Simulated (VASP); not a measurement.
# Cr (Im-3m) in VASP: further runs, part 2 of 2

VASP 6.6.1. Earlier steps stand in the parts before.

## (3) Single point, PBE

The input, INCAR:

```
ALGO = Normal ; EDIFF = 1E-6
ENCUT = 500 ; GGA = PE
GGA_COMPAT = F ; ISIF = 2
ISMEAR = 0 ; LASPH = T
LCHARG = F ; LREAL = F
LWAVE = F ; NBANDS = 12
NELM = 120 ; PREC = Accurate
SIGMA = 0.1
```

The input, KPOINTS:

```
k-points
0
Gamma
  20 20 20
```

The input, POSCAR:

```
Cr
1.0
   -1.4238877281      1.4238877281      1.4238877281
    1.4238877281     -1.4238877281      1.4238877281
    1.4238877281      1.4238877281     -1.4238877281
Cr
1
Direct
    0.0000000000      0.0000000000      0.0000000000
```

Potentials or basis: VASP PAW PBE potentials, release 64 (Cr_pv).

Command:

```bash
> cat potpaw_PBE.64/Cr_pv/POTCAR > POTCAR
> mpirun -np 1 vasp_std > vasp.out
```

OUTCAR:

```text
EDIFF = 1E-6
   ENCUT = 500
   GGA = PE
   ISIF = 2
   ISMEAR = 0
   LASPH = T
   LREAL = F
   NELM = 120
   PREC = Accurate

 ion  position               nearest neighbor table
   1  0.000  0.000  0.000-

  LATTYP: Found a body centered cubic cell.
 ALAT       =     2.8477754562

  Lattice vectors:

 A1 = (  -1.4238877281,   1.4238877281,   1.4238877281)
 A2 = (   1.4238877281,  -1.4238877281,   1.4238877281)
 A3 = (   1.4238877281,   1.4238877281,  -1.4238877281)

Analysis of symmetry for initial positions (statically):
=====================================================================
 Subroutine PRICEL returns:
 Original cell was already a primitive cell.

 Routine SETGRP: Setting up the symmetry group for a
 body centered cubic supercell.

 Subroutine GETGRP returns: Found 48 space group operations
 (whereof 48 operations were pure point group operations)
 out of a pool of 48 trial point group operations.

The static configuration has the point symmetry O_h .

Analysis of symmetry for dynamics (positions and initial velocities):
=====================================================================
 Subroutine PRICEL returns:
 Original cell was already a primitive cell.

 Routine SETGRP: Setting up the symmetry group for a
 body centered cubic supercell.

 Subroutine GETGRP returns: Found 48 space group operations
 (whereof 48 operations were pure point group operations)
 out of a pool of 48 trial point group operations.

The dynamic configuration has the point symmetry O_h .

 Subroutine INISYM returns: Found 48 space group operations
 (whereof 48 operations are pure point group operations),
 and found     1 'primitive' translations

----------------------------------------------------------------------------------------

                                     Primitive cell

  volume of cell :      11.5475

  direct lattice vectors                    reciprocal lattice vectors
    -1.423887728  1.423887728  1.423887728     0.000000000  0.351151281  0.351151281
     1.423887728 -1.423887728  1.423887728     0.351151281  0.000000000  0.351151281
     1.423887728  1.423887728 -1.423887728     0.351151281  0.351151281  0.000000000

  length of vectors
     2.466245889  2.466245889  2.466245889     0.496602904  0.496602904  0.496602904

  position of ions in fractional coordinates (direct lattice)
     0.000000000  0.000000000  0.000000000

  ion indices of the primitive-cell ions
   primitive index   ion index
                 1           1

----------------------------------------------------------------------------------------

 KPOINTS: k-points

Automatic generation of k-mesh.
 Grid dimensions read from file:
 generate k-points for:   20   20   20

 Generating k-lattice:

  Cartesian coordinates                     Fractional coordinates (reciprocal lattice)
     0.000000000  0.017557564  0.017557564     0.050000000  0.000000000  0.000000000
     0.017557564  0.000000000  0.017557564     0.000000000  0.050000000  0.000000000
     0.017557564  0.017557564  0.000000000     0.000000000  0.000000000  0.050000000

  Length of vectors
     0.024830145  0.024830145  0.024830145

  Shift w.r.t. Gamma in fractional coordinates (k-lattice)
     0.000000000  0.000000000  0.000000000

 Subroutine IBZKPT returns following result:
 ===========================================

 Found    256 irreducible k-points:

 Following reciprocal coordinates:
            Coordinates               Weight
  0.000000  0.000000  0.000000      1.000000
  0.050000  0.000000  0.000000     12.000000
  0.100000  0.000000  0.000000     12.000000
  0.150000  0.000000  0.000000     12.000000
  0.200000  0.000000  0.000000     12.000000
  0.250000  0.000000  0.000000     12.000000
[... 16 lines left out ...]
  0.200000  0.100000  0.000000     48.000000
  0.250000  0.100000  0.000000     48.000000
 [... further k-points ...]
   k-points           NKPTS =    256   k-points in BZ     NKDIM =    256   number of bands    NBANDS=     12
   number of dos      NEDOS =    301   number of ions     NIONS =      1
   total plane-waves  NPLWV =   5832
   dimension x,y,z NGX =    18 NGY =   18 NGZ =   18
   dimension x,y,z NGXF=    36 NGYF=   36 NGZF=   36
   ions per type =               1
   NGX,Y,Z   is equivalent  to a cutoff of  12.13, 12.13, 12.13 a.u.
   NGXF,Y,Z  is equivalent  to a cutoff of  24.27, 24.27, 24.27 a.u.
 SYSTEM =  unknown system
   PREC   = accura    normal or accurate (medium, high low for compatibility)
   ISTART =      0    job   : 0-new  1-cont  2-samecut
   ICHARG =      2    charge: 1-file 2-atom 10-const
   ISPIN  =      1    spin polarized calculation?
   LNONCOLLINEAR =      F non collinear calculations
   LSORBIT =      F    spin-orbit coupling
   LASPH  =      T    aspherical Exc in radial PAW
   ENCUT  =  500.0 eV  36.75 Ry    6.06 a.u.   4.50  4.50  4.50*2*pi/ulx,y,z
   NELM   =    120;   NELMIN=  2; NELMDL= -5     # of ELM steps
   EDIFF  = 0.1E-05   stopping-criterion for ELM
   LREAL  =      F    real-space projection
   EDIFFG = 0.1E-04   stopping-criterion for IOM
   NSW    =      0    number of steps for IOM
   IBRION =     -1    ionic relax: 0-MD 1-quasi-New 2-CG
   NFREE  =      0    steps in history (QN), initial steepest desc. (CG)
   ISIF   =      2    stress and relaxation
   ISYM   =      2    0-nonsym 1-usesym 2-fastsym
   POTIM  = 0.5000    time-step for ionic-motion
   TEBEG  =    0.0;   TEEND  =   0.0 temperature during run
   PSTRESS=    0.0 pullay stress
   NELECT =      12.0000    total number of electrons
   NUPDOWN=      -1.0000    fix difference up-down
   EMIN   =  10.00;   EMAX   =-10.00  energy-range for DOS
   EFERMI =   0.00;   METHOD = LEGACY
   ISMEAR =     0;   SIGMA  =   0.10  broadening in eV -4-tet -1-fermi 0-gaus
   EFERMI_NEDOS =   21; number of points for ismear=-14 and -15
   IALGO  =     38    algorithm
   IMIX   =      4    mixing-type and parameters
     AMIX     =   0.40;   BMIX     =  1.00
     AMIX_MAG =   1.60;   BMIX_MAG =  1.00
  volume/ion in A,a.u.               =      11.55        77.93
  Fermi-wavevector in a.u.,A,eV,Ry     =   1.658210  3.133562 37.411396  2.749660
  Thomas-Fermi vector in A             =   2.745830
   LORBIT       =      0    0 simple, 1 ext, 2 COOP (PROOUT), +10 PAW based schemes
   GGA     = PE    functional components
   LHFCALC =     F    Hartree Fock is set to
   AEXX    =    0.0000 exact exchange contribution
   IVDW    =     0    specifies the selected vdW correction
   LEPSILON=     F    determine dielectric tensor
   LRPA    =     F    only Hartree local field effects (RPA)
 non-spin polarized calculation
 Gauss-broadening in eV      SIGMA  =   0.10
  energy-cutoff  :      500.00
  volume of cell :       11.55
 maximum number of plane-waves:       321
 NGX is ok and might be reduce to    18

 number of electron      11.9999994 magnetization

 Free energy of the ion-electron system (eV)
  ---------------------------------------------------
  ext. energy  EPLUGINS =         0.00000000
  ---------------------------------------------------
  free energy    TOTEN  =        -9.51855451 eV

  energy without entropy =       -9.51511449  energy(sigma->0) =       -9.51683450

 E-fermi :  10.9953     XC(G=0): -13.6758

 val. band max:       10.9890860667   @ k =   0.4500   0.1000   0.0000
 cond. band min:      11.0054727559   @ k =  -0.1500   0.2000   0.1000
 fundamental gap:      0.0163866892
 Fermi energy:        10.9953203231

 k-point     1 :       0.0000    0.0000    0.0000
  band No.  band energies     occupation
      1     -31.7483      2.00000
      2     -31.7483      2.00000
      3     -31.7483      2.00000
      4       3.1189      2.00000
      5      10.0657      2.00000
      6      10.0657      2.00000
      7      10.0657      2.00000
      8      12.1204      0.00000
      9      12.1204      0.00000
     10      18.0842      0.00000
     11      33.2814      0.00000
     12      33.2814      0.00000
[... 331 lines left out ...]
 k-point    24 :       0.2500    0.1000    0.0000
  band No.  band energies     occupation
      1     -32.3667      2.00000
      2     -31.9476      2.00000
      3     -31.7829      2.00000
      4       6.3096      2.00000
      5       9.0172      2.00000
      6       9.5378      2.00000
      7      11.7442      0.00000
      8      12.3987      0.00000
      9      12.7345      0.00000
     10      18.0831      0.00000
     11      26.0611      0.00000
     12      29.1720      0.00000

 [... further k-points ...]

------------------------ aborting loop because EDIFF is reached ----------------------------------------

  FORCE on cell =-STRESS in cart. coord.  units (eV):
  Direction    XX          YY          ZZ          XY          YZ          ZX
  --------------------------------------------------------------------------------------
  -------------------------------------------------------------------------------------
  Total       -0.0915345     -0.0915345     -0.0915345      0.0000000      0.0000000      0.0000000
  in kB      -12.7001320    -12.7001320    -12.7001320      0.0000000      0.0000000      0.0000000
  external PRESSURE =     -12.7001320 kB  Pullay stress =       0.0000000 kB

 VOLUME and BASIS-vectors are now :
 -----------------------------------------------------------------------------
  energy-cutoff  :      500.00
  volume of cell :       11.55
      direct lattice vectors                 reciprocal lattice vectors
    -1.423887728  1.423887728  1.423887728     0.000000000  0.351151281  0.351151281
     1.423887728 -1.423887728  1.423887728     0.351151281  0.000000000  0.351151281
     1.423887728  1.423887728 -1.423887728     0.351151281  0.351151281  0.000000000

 POSITION                                       TOTAL-FORCE (eV/Angst)
 -----------------------------------------------------------------------------------
      0.00000      0.00000      0.00000         0.000000     -0.000000      0.000000
 -----------------------------------------------------------------------------------
    total drift:                                0.000000     -0.000000      0.000000

  FREE ENERGIE OF THE ION-ELECTRON SYSTEM (eV)
  ---------------------------------------------------
  free  energy   TOTEN  =        -9.5185545125 eV

  energy  without entropy=       -9.5151144872  energy(sigma->0) =       -9.51683450
```

stdout:

```text
POSCAR found type information on POSCAR Cr
 POSCAR found :  1 types and       1 ions
 scaLAPACK will be used
 LDA part: xc-table for (Slater+PW92), standard interpolation
 POSCAR, INCAR and KPOINTS ok, starting setup
 FFT: planning ... GRIDC
 FFT: planning ... GRID_SOFT
 FFT: planning ... GRID
 WAVECAR not read
 entering main loop
```

Run time: 20 s. Hardware: 1 thread of AMD EPYC (Zen 3), shared host; peak memory 0.11 GiB.

What came out:

- Free energy: -9.5186 eV
- Pressure: -1.3 GPa
- Band gap on the k mesh: zero (bands 6 and 7 overlap by 3.36 eV)

Levels at points of the mesh, in eV from the Fermi level:
| k point | band 4 | band 5 | band 6 | band 7 | band 8 | band 9 |
| --- | --- | --- | --- | --- | --- | --- |
| (0.00, 0.00, 0.00) | -7.88 | -0.93 | -0.93 | -0.93 | 1.13 | 1.13 |
| (0.50, 0.00, 0.00) | -4.45 | -2.48 | 1.10 | 1.12 | 1.46 | 2.82 |
| (0.50, 0.50, 0.50) | -4.33 | -4.33 | 2.43 | 2.43 | 2.43 | 7.09 |

Caveat: an empty level that is flat over the whole mesh can mark a ghost state of the potentials, or a narrow d or f band; the run has no spin polarisation.
